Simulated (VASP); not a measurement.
A run of VASP 6.6.1 is set up as follows.

Contents of POSCAR:

```
InSb3
1.0
    5.2114122575      0.0000000000      0.0000000000
    0.0000000000      5.2114122575      0.0000000000
    0.0000000000      0.0000000000      5.2114122575
In Sb
1 3
Direct
    0.0000000000      0.0000000000      0.0000000000
    0.5000000000      0.0000000000      0.0000000000
    0.0000000000      0.0000000000      0.5000000000
    0.0000000000      0.5000000000      0.0000000000
```

File INCAR.step1:

```
PREC = Accurate
ENCUT = 550
ISMEAR = -1
SIGMA = 0.01
LREAL = False
LASPH = True
NELM = 120
NBANDS = 22
GGA = PE
ALGO = Normal
EDIFF = 1E-5
LWAVE = True
LCHARG = False
GGA_COMPAT = False
```

Contents of INCAR.step2:

```
PREC = Accurate
ENCUT = 550
EDIFF = 1E-6
ISMEAR = -1
SIGMA = 0.01
LREAL = False
LASPH = True
NELM = 120
ALGO = Normal
ISIF = 2
LWAVE = False
LCHARG = False
METAGGA = R2SCAN
LMIXTAU = True
NBANDS = 22
ISTART = 1
GGA_COMPAT = False
```

Contents of KPOINTS:

```
regular mesh
0
Gamma
  3 3 3
```

Potentials or basis: VASP PAW PBE potentials, release 64 (In_d, Sb).

The run is started by

```console
$ cat potpaw_PBE.64/In_d/POTCAR potpaw_PBE.64/Sb/POTCAR > POTCAR
$ cp INCAR.step1 INCAR
$ mpirun -np 1 vasp_std > vasp.out
$ cp INCAR.step2 INCAR
$ mpirun -np 1 vasp_std > vasp.out
```

Q: What does it give for the band gap on the k mesh?

A: Zero (bands 14 and 15 overlap by 0.65 eV).

Q: Predict the pressure.

A: 15.1 GPa.

Caveat: the k points lie up to 0.40 Å⁻¹ apart, too coarse for converged energies and pressures of a metal; semilocal functionals underestimate gaps, and a narrow one can read as zero; the PAW data sets were made with another functional, which shifts forces and pressure a little; spin-orbit coupling is left out, which moves the levels of the heavy elements.

Time and hardware: the r2SCAN single point behind this (4 atoms in its input) needed 58 s of wall time on one MPI rank of Intel Xeon 8481C. The host was shared with other jobs.
